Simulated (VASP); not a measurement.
Wanted: the native input for a VASP 6.6.1 run.

```yaml
Task: single point
Functional: PBE
Potentials_or_basis: VASP PAW PBE potentials, release 64 (Cm, P)
Cutoff: 520 eV
k_mesh: 10 × 10 × 10
Occupations: gaussian, width 0.05 eV
Spin: collinear spin
Starting_moments: "[7.35, 0.0] μB"
Dipole_correction: no
Further_INCAR_settings: ALGO = Normal; EDIFF = 1e-07; NBANDS = 22
```

The structure of CmP lies in POSCAR:

```
CmP
1.0
    3.9596531705      0.0000000000      0.0000000000
   -1.9798265852      3.4291602358      0.0000000000
    0.0000000000      0.0000000000      3.6093361428
Cm P
1 1
Direct
    0.0000000000      0.0000000000      0.0000000000
    0.6666666667      0.3333333333      0.5000000000
```

These files were run (other wordings do the same):

INCAR

```
ALGO = Normal
EDIFF = 1E-7
ENCUT = 520
GGA = PE
ISIF = 2
ISMEAR = 0
ISPIN = 2
LASPH = T
LCHARG = F
LMAXMIX = 6
LORBIT = 11
LREAL = F
LWAVE = F
MAGMOM = 7.35 0
NBANDS = 22
NELM = 150
PREC = Accurate
SIGMA = 0.05
```

KPOINTS

```
k-points
0
Gamma
  10 10 10
```

Potentials or basis: VASP PAW PBE potentials, release 64 (Cm, P).

The run is started by

```bash
$ cat potpaw_PBE.64/Cm/POTCAR potpaw_PBE.64/P/POTCAR > POTCAR
$ mpirun -np 1 vasp_std > vasp.out
```

Results of the run:

* Pressure: -0.6 GPa
* Band gap on the k mesh: zero (filled and empty bands overlap)
* Net moment: 7.00 μB per cell
* Site moments: Cm +6.75; P -0.09 μB
* Valence electrons inside the program's atomic spheres: Cm 16.17; P 2.54

Caveat: the magnetic or orbital state may not be the lowest; spin-orbit coupling is left out, which moves the levels of the heavy elements.

Run time: 5.4 min on 1 thread of Intel(R) Xeon(R) Platinum 8488C (Sapphire Rapids) (shared host), peak memory 0.31 GiB.
